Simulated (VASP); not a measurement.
# Zr (R-3m) in VASP: further runs

Runs on Zr. Level: LDA. Tasks: electric field gradients.

Everything below comes from runs of VASP 6.6.1. Logs are shortened: lines on timing, memory, paths and dates and some standing lists are left out, and cuts for length are marked.

### Step 1. The cell of the first run

Symmetry: R-3m, No. 166, trigonal system. The conventional cell has a = 5.094 Å, b = 5.094 Å, c = 3.166 Å, α = 90.00°, β = 90.00°, γ = 120.00°. Zr (site symmetry -3m) has 14 Zr at 3.12 to 3.62 Å within 4.1 Å.

This isn't the form of Zr at room conditions, which is hcp.

### Step 2. Electric field gradients, LDA (equal xy, yz and zx shear strains of +1 %)

INCAR reads:

```
SYSTEM = Zr
ALGO = Normal
EDIFF = 1E-8
ENCUT = 520
GGA = CA
ISIF = 2
ISMEAR = -1
LASPH = .TRUE.
LCHARG = .FALSE.
LEFG = .TRUE.
LREAL = .FALSE.
LWAVE = .FALSE.
NBANDS = 12
NELM = 60
PREC = Accurate
SIGMA = 0.03
```

KPOINTS reads:

```
k-points
0
G
  16 16 16
  0 0 0
```

POSCAR reads:

```
Zr
1.0
   -1.7919000000      1.8100000000      1.8100000000
    1.8100000000     -1.7919000000      1.8100000000
    1.8100000000      1.8100000000     -1.7919000000
Zr
1
Direct
    0.0000000000      0.0000000000      0.0000000000
```

Potentials or basis: VASP PAW LDA potentials, release 64 (Zr_sv).

The run is started by

```sh
$ cat potpaw_LDA.64/Zr_sv/POTCAR > POTCAR
$ mpirun -np 1 vasp_std > vasp.out
```

OUTCAR:

```text
SYSTEM = Zr
   EDIFF = 1E-8
   ENCUT = 520
   GGA = CA
   ISIF = 2
   ISMEAR = -1
   LASPH = .TRUE.
   LREAL = .FALSE.
   NELM = 60
   PREC = Accurate

 ion  position               nearest neighbor table
   1  0.000  0.000  0.000-

  LATTYP: Found a trigonal (rhomboedric) cell.
 ALAT       =     3.1245968716
 COS(alpha) =    -0.3288480252

  Lattice vectors:

 A1 = (  -1.7919000000,   1.8100000000,   1.8100000000)
 A2 = (   1.8100000000,  -1.7919000000,   1.8100000000)
 A3 = (   1.8100000000,   1.8100000000,  -1.7919000000)

Analysis of symmetry for initial positions (statically):
=====================================================================
 Subroutine PRICEL returns:
 Original cell was already a primitive cell.

 Routine SETGRP: Setting up the symmetry group for a
 trigonal (rhombohedral) supercell.

 Subroutine GETGRP returns: Found 12 space group operations
 (whereof 12 operations were pure point group operations)
 out of a pool of 12 trial point group operations.

The static configuration has the point symmetry D_3d.

Analysis of symmetry for dynamics (positions and initial velocities):
=====================================================================
 Subroutine PRICEL returns:
 Original cell was already a primitive cell.

 Routine SETGRP: Setting up the symmetry group for a
 trigonal (rhombohedral) supercell.

 Subroutine GETGRP returns: Found 12 space group operations
 (whereof 12 operations were pure point group operations)
 out of a pool of 12 trial point group operations.

The dynamic configuration has the point symmetry D_3d.

 Subroutine INISYM returns: Found 12 space group operations
 (whereof 12 operations are pure point group operations),
 and found     1 'primitive' translations

----------------------------------------------------------------------------------------

                                     Primitive cell

  volume of cell :      23.7172

  direct lattice vectors                    reciprocal lattice vectors
    -1.791900000  1.810000000  1.810000000    -0.002748824  0.274882426  0.274882426
     1.810000000 -1.791900000  1.810000000     0.274882426 -0.002748824  0.274882426
     1.810000000  1.810000000 -1.791900000     0.274882426  0.274882426 -0.002748824

  length of vectors
     3.124596872  3.124596872  3.124596872     0.388752173  0.388752173  0.388752173

  position of ions in fractional coordinates (direct lattice)
     0.000000000  0.000000000  0.000000000

  ion indices of the primitive-cell ions
   primitive index   ion index
                 1           1

----------------------------------------------------------------------------------------

 KPOINTS: k-points

Automatic generation of k-mesh.
 Grid dimensions read from file:
 generate k-points for:   16   16   16

 Generating k-lattice:

  Cartesian coordinates                     Fractional coordinates (reciprocal lattice)
    -0.000171802  0.017180152  0.017180152     0.062500000  0.000000000  0.000000000
     0.017180152 -0.000171802  0.017180152     0.000000000  0.062500000  0.000000000
     0.017180152  0.017180152 -0.000171802     0.000000000  0.000000000  0.062500000

  Length of vectors
     0.024297011  0.024297011  0.024297011

  Shift w.r.t. Gamma in fractional coordinates (k-lattice)
     0.000000000  0.000000000  0.000000000

 Subroutine IBZKPT returns following result:
 ===========================================

 Found    417 irreducible k-points:

 Following reciprocal coordinates:
            Coordinates               Weight
  0.000000  0.000000  0.000000      1.000000
  0.062500  0.000000  0.000000      6.000000
  0.125000  0.000000  0.000000      6.000000
  0.187500  0.000000  0.000000      6.000000
  0.250000  0.000000  0.000000      6.000000
  0.312500  0.000000  0.000000      6.000000
[... 16 lines left out ...]
 -0.125000  0.062500 -0.000000     12.000000
 -0.062500  0.062500  0.000000      6.000000
 [... further k-points ...]
   k-points           NKPTS =    417   k-points in BZ     NKDIM =    417   number of bands    NBANDS=     12
   number of dos      NEDOS =    301   number of ions     NIONS =      1
   total plane-waves  NPLWV =  13824
   dimension x,y,z NGX =    24 NGY =   24 NGZ =   24
   dimension x,y,z NGXF=    48 NGYF=   48 NGZF=   48
   ions per type =               1
   NGX,Y,Z   is equivalent  to a cutoff of  12.77, 12.77, 12.77 a.u.
   NGXF,Y,Z  is equivalent  to a cutoff of  25.54, 25.54, 25.54 a.u.
 SYSTEM =  Zr
   PREC   = accura    normal or accurate (medium, high low for compatibility)
   ISTART =      0    job   : 0-new  1-cont  2-samecut
   ICHARG =      2    charge: 1-file 2-atom 10-const
   ISPIN  =      1    spin polarized calculation?
   LNONCOLLINEAR =      F non collinear calculations
   LSORBIT =      F    spin-orbit coupling
   LASPH  =      T    aspherical Exc in radial PAW
   ENCUT  =  520.0 eV  38.22 Ry    6.18 a.u.   5.81  5.81  5.81*2*pi/ulx,y,z
   NELM   =     60;   NELMIN=  2; NELMDL= -5     # of ELM steps
   EDIFF  = 0.1E-07   stopping-criterion for ELM
   LREAL  =      F    real-space projection
   EDIFFG = 0.1E-06   stopping-criterion for IOM
   NSW    =      0    number of steps for IOM
   IBRION =     -1    ionic relax: 0-MD 1-quasi-New 2-CG
   NFREE  =      0    steps in history (QN), initial steepest desc. (CG)
   ISIF   =      2    stress and relaxation
   ISYM   =      2    0-nonsym 1-usesym 2-fastsym
   POTIM  = 0.5000    time-step for ionic-motion
   TEBEG  =    0.0;   TEEND  =   0.0 temperature during run
   PSTRESS=    0.0 pullay stress
   NELECT =      12.0000    total number of electrons
   NUPDOWN=      -1.0000    fix difference up-down
   EMIN   =  10.00;   EMAX   =-10.00  energy-range for DOS
   EFERMI =   0.00;   METHOD = LEGACY
   ISMEAR =    -1;   SIGMA  =   0.03  broadening in eV -4-tet -1-fermi 0-gaus
   EFERMI_NEDOS =   21; number of points for ismear=-14 and -15
   IALGO  =     38    algorithm
   IMIX   =      4    mixing-type and parameters
     AMIX     =   0.40;   BMIX     =  1.00
     AMIX_MAG =   1.60;   BMIX_MAG =  1.00
  volume/ion in A,a.u.               =      23.72       160.05
  Fermi-wavevector in a.u.,A,eV,Ry     =   1.304510  2.465167 23.153673  1.701747
  Thomas-Fermi vector in A             =   2.435441
   LORBIT       =      0    0 simple, 1 ext, 2 COOP (PROOUT), +10 PAW based schemes
   GGA     = CA    functional components
   LHFCALC =     F    Hartree Fock is set to
   AEXX    =    0.0000 exact exchange contribution
   IVDW    =     0    specifies the selected vdW correction
   LEPSILON=     F    determine dielectric tensor
   LRPA    =     F    only Hartree local field effects (RPA)
 non-spin polarized calculation
  energy-cutoff  :      520.00
  volume of cell :       23.72
 maximum number of plane-waves:       664
   NGX = 11   NGY = 11   NGZ = 11

 number of electron      12.0000000 magnetization

 Free energy of the ion-electron system (eV)
  ---------------------------------------------------
  ext. energy  EPLUGINS =         0.00000000
  ---------------------------------------------------
  free energy    TOTEN  =        -9.16678973 eV

  energy without entropy =       -9.16058719  energy(sigma->0) =       -9.16368846

 E-fermi :   8.3080     XC(G=0): -11.2052

 val. band max:        8.3065713345   @ k =  -0.3125   0.2500   0.1875
 cond. band min:       8.3112808364   @ k =   0.1875   0.1250   0.0000
 fundamental gap:      0.0047095020
 Fermi energy:         8.3079862144

 k-point     1 :       0.0000    0.0000    0.0000
  band No.  band energies     occupation
      1     -39.9473      2.00000
      2     -17.6389      2.00000
      3     -17.6113      2.00000
      4     -17.6113      2.00000
      5       2.9941      2.00000
      6       9.3113      0.00000
      7       9.3113      0.00000
      8       9.5031      0.00000
      9      11.8195      0.00000
     10      11.8195      0.00000
     11      20.6108      0.00000
     12      20.6108      0.00000

 k-point     2 :       0.0625    0.0000    0.0000
  band No.  band energies     occupation
      1     -39.9421      2.00000
      2     -17.6702      2.00000
      3     -17.6282      2.00000
      4     -17.6117      2.00000
      5       3.1238      2.00000
      6       9.2283      0.00000
      7       9.3110      0.00000
      8       9.5939      0.00000
      9      11.6972      0.00000
     10      11.8213      0.00000
     11      20.7774      0.00000
     12      20.9204      0.00000
[... 316 lines left out ...]
 k-point    24 :      -0.0625    0.0625    0.0000
  band No.  band energies     occupation
      1     -39.9418      2.00000
      2     -17.6498      2.00000
      3     -17.6444      2.00000
      4     -17.6180      2.00000
      5       3.1266      2.00000
      6       9.2685      0.00000
      7       9.4375      0.00000
      8       9.4397      0.00000
      9      11.6729      0.00000
     10      11.8156      0.00000
     11      20.7317      0.00000
     12      20.8778      0.00000

 [... further k-points ...]

------------------------ aborting loop because EDIFF is reached ----------------------------------------

  FORCE on cell =-STRESS in cart. coord.  units (eV):
  Direction    XX          YY          ZZ          XY          YZ          ZX
  --------------------------------------------------------------------------------------
  -------------------------------------------------------------------------------------
  Total       -1.4022664     -1.4022664     -1.4022664     -0.0364039     -0.0364039     -0.0364039
  in kB      -94.7278883    -94.7278883    -94.7278883     -2.4592046     -2.4592046     -2.4592046
  external PRESSURE =     -94.7278883 kB  Pullay stress =       0.0000000 kB

 VOLUME and BASIS-vectors are now :
 -----------------------------------------------------------------------------
  energy-cutoff  :      520.00
  volume of cell :       23.72
      direct lattice vectors                 reciprocal lattice vectors
    -1.791900000  1.810000000  1.810000000    -0.002748824  0.274882426  0.274882426
     1.810000000 -1.791900000  1.810000000     0.274882426 -0.002748824  0.274882426
     1.810000000  1.810000000 -1.791900000     0.274882426  0.274882426 -0.002748824

 POSITION                                       TOTAL-FORCE (eV/Angst)
 -----------------------------------------------------------------------------------
      0.00000      0.00000      0.00000        -0.000000     -0.000000     -0.000000
 -----------------------------------------------------------------------------------
    total drift:                                0.000000      0.000000     -0.000000

  FREE ENERGIE OF THE ION-ELECTRON SYSTEM (eV)
  ---------------------------------------------------
  free  energy   TOTEN  =        -9.1667897340 eV

  energy  without entropy=       -9.1605871863  energy(sigma->0) =       -9.16368846

 Electric field gradients (V/A^2)
---------------------------------------------------------------------
 ion       V_xx      V_yy      V_zz      V_xy      V_xz      V_yz
---------------------------------------------------------------------
   1      -0.000    -0.000    -0.000    -4.947    -4.947    -4.947
---------------------------------------------------------------------

 Electric field gradients after diagonalization (V/A^2)
 (convention: |V_zz| > |V_xx| > |V_yy|)
----------------------------------------------------------------------
 ion       V_xx      V_yy      V_zz     asymmetry (V_yy - V_xx)/ V_zz
----------------------------------------------------------------------
   1       4.947     4.947    -9.895       0.000
----------------------------------------------------------------------

           NMR quadrupolar parameters

 Cq : quadrupolar parameter    Cq=e*Q*V_zz/h
 eta: asymmetry parameters     (V_yy - V_xx)/ V_zz
 Q  : nuclear electric quadrupole moment in mb (millibarn)
----------------------------------------------------------------------
 ion       Cq(MHz)       eta       Q (mb)
----------------------------------------------------------------------
   1      -0.024       0.000       1.000
----------------------------------------------------------------------
```

It took 26 s on 1 thread of Intel Xeon 6975P-C (Granite Rapids), shared host; peak memory 0.22 GiB.

What came out:

| Quantity | Value |
| --- | --- |
| Free energy | -9.1668 eV |
| Pressure | -9.5 GPa |
| Band gap on the k mesh | zero (bands 6 and 7 overlap by 1.70 eV) |
| Largest electric field gradient by atom | Zr -9.9 V/Å² |

Stress tensor (GPa, compression positive):
```
-9.47 -0.25 -0.25
-0.25 -9.47 -0.25
-0.25 -0.25 -9.47
```

Electric field gradients, principal values (V/Å²):
```csv
atom,least,middle,greatest (by size)
1 Zr,4.947,4.947,-9.895
```

Caveat: the cell differs from its parent crystal (equal xy, yz and zx shear strains of +1 %); the cell stands under tension; without QUAD_EFG the Cq values of the log hold for a quadrupole moment of 1 mb, not for the nuclei.

### Step 3. Electric field gradients, LDA (equal xy, yz and zx shear strains of +2 %)

INCAR reads:

```
PREC = Accurate
ENCUT = 520
EDIFF = 1E-8
ISMEAR = -1
SIGMA = 0.03
LREAL = False
LASPH = True
NELM = 60
ALGO = Normal
ISIF = 2
LWAVE = False
LCHARG = False
GGA = CA
LEFG = True
NBANDS = 12
```

KPOINTS reads:

```
regular mesh
0
Gamma
  16 16 16
```

POSCAR reads:

```
Zr
1.0
   -1.7738000000      1.8100000000      1.8100000000
    1.8100000000     -1.7738000000      1.8100000000
    1.8100000000      1.8100000000     -1.7738000000
Zr
1
Direct
    0.0000000000      0.0000000000      0.0000000000
```

Potentials or basis: VASP PAW LDA potentials, release 64 (Zr_sv).

The run is started by

```sh
$ cat potpaw_LDA.64/Zr_sv/POTCAR > POTCAR
$ mpirun -np 1 vasp_std > vasp.out
```

OUTCAR:

```text
PREC = Accurate
   ENCUT = 520
   EDIFF = 1E-8
   ISMEAR = -1
   LREAL = False
   LASPH = True
   NELM = 60
   ISIF = 2
   GGA = CA

 ion  position               nearest neighbor table
   1  0.000  0.000  0.000-

  LATTYP: Found a trigonal (rhomboedric) cell.
 ALAT       =     3.1142521478
 COS(alpha) =    -0.3242805026

  Lattice vectors:

 A1 = (  -1.7738000000,   1.8100000000,   1.8100000000)
[... 565 lines left out ...]
 -----------------------------------------------------------------------------------
    total drift:                                0.000000      0.000000      0.000000

  FREE ENERGIE OF THE ION-ELECTRON SYSTEM (eV)
  ---------------------------------------------------
  free  energy   TOTEN  =        -9.1653615594 eV

  energy  without entropy=       -9.1592482444  energy(sigma->0) =       -9.16230490

 Electric field gradients (V/A^2)
---------------------------------------------------------------------
 ion       V_xx      V_yy      V_zz      V_xy      V_xz      V_yz
---------------------------------------------------------------------
   1      -0.000     0.000    -0.000    -9.109    -9.109    -9.109
---------------------------------------------------------------------

 Electric field gradients after diagonalization (V/A^2)
 (convention: |V_zz| > |V_xx| > |V_yy|)
----------------------------------------------------------------------
 ion       V_xx      V_yy      V_zz     asymmetry (V_yy - V_xx)/ V_zz
----------------------------------------------------------------------
   1       9.109     9.109   -18.218       0.000
----------------------------------------------------------------------

           NMR quadrupolar parameters

 Cq : quadrupolar parameter    Cq=e*Q*V_zz/h
 eta: asymmetry parameters     (V_yy - V_xx)/ V_zz
 Q  : nuclear electric quadrupole moment in mb (millibarn)
----------------------------------------------------------------------
 ion       Cq(MHz)       eta       Q (mb)
----------------------------------------------------------------------
   1      -0.044       0.000       1.000
----------------------------------------------------------------------
```

OSZICAR:

```text
N       E                     dE             d eps       ncg     rms          rms(c)
DAV:   1     0.856647093213E+02    0.85665E+02   -0.68651E+03 10032   0.994E+02
DAV:   2    -0.651243068639E+01   -0.92177E+02   -0.89587E+02 11500   0.269E+02
DAV:   3    -0.947422237440E+01   -0.29618E+01   -0.29176E+01 14968   0.410E+01
DAV:   4    -0.953955551921E+01   -0.65333E-01   -0.65296E-01 11488   0.585E+00
DAV:   5    -0.954111931605E+01   -0.15638E-02   -0.15638E-02 14456   0.654E-01    0.989E+00
DAV:   6    -0.922367972170E+01    0.31744E+00   -0.40015E-01 10980   0.557E+00    0.385E+00
DAV:   7    -0.916446279679E+01    0.59217E-01   -0.17851E-01 12472   0.345E+00    0.623E-01
DAV:   8    -0.916535374900E+01   -0.89095E-03   -0.95558E-03 11696   0.111E+00    0.973E-02
DAV:   9    -0.916536761207E+01   -0.13863E-04   -0.30082E-04 12980   0.163E-01    0.191E-02
DAV:  10    -0.916536174177E+01    0.58703E-05   -0.17725E-05 11360   0.413E-02    0.900E-03
DAV:  11    -0.916536165590E+01    0.85869E-07   -0.12675E-06 11988   0.113E-02    0.200E-03
DAV:  12    -0.916536155826E+01    0.97637E-07   -0.14668E-07 12140   0.352E-03    0.280E-04
DAV:  13    -0.916536155940E+01   -0.11360E-08   -0.66922E-09  8080   0.669E-04
   1 F= -.91653616E+01 E0= -.91623049E+01  d E =-.611332E-02
```

Run time: 27 s. Hardware: 1 thread of Intel Xeon 6975P-C (Granite Rapids), shared host; peak memory 0.21 GiB.

Results:

```
Free energy                             : -9.1654 eV
Pressure                                : -9.4 GPa
Band gap on the k mesh                  : zero (bands 6 and 7 overlap by 1.62 eV)
Largest electric field gradient by atom : Zr -18.2 V/Å²
```

Levels at points of the mesh, in eV from the Fermi level:
| k point | band 4 | band 5 | band 6 | band 7 | band 8 | band 9 |
| --- | --- | --- | --- | --- | --- | --- |
| (0.00, 0.00, 0.00) | -25.91 | -5.31 | 0.93 | 0.93 | 1.32 | 3.53 |
| (0.50, 0.00, 0.00) | -25.92 | -2.74 | -0.70 | 1.48 | 3.57 | 4.24 |
| (0.50, 0.50, 0.00) | -25.94 | -2.72 | -0.63 | 1.72 | 3.40 | 4.03 |
| (0.50, 0.50, 0.50) | -26.51 | -2.45 | -2.45 | 5.20 | 5.66 | 5.66 |

Electric field gradients, principal values (V/Å²):
```csv
atom,least,middle,greatest (by size)
1 Zr,9.109,9.109,-18.218
```

Caveat: the cell differs from its parent crystal (equal xy, yz and zx shear strains of +2 %); the cell stands under tension; without QUAD_EFG the Cq values of the log hold for a quadrupole moment of 1 mb, not for the nuclei.
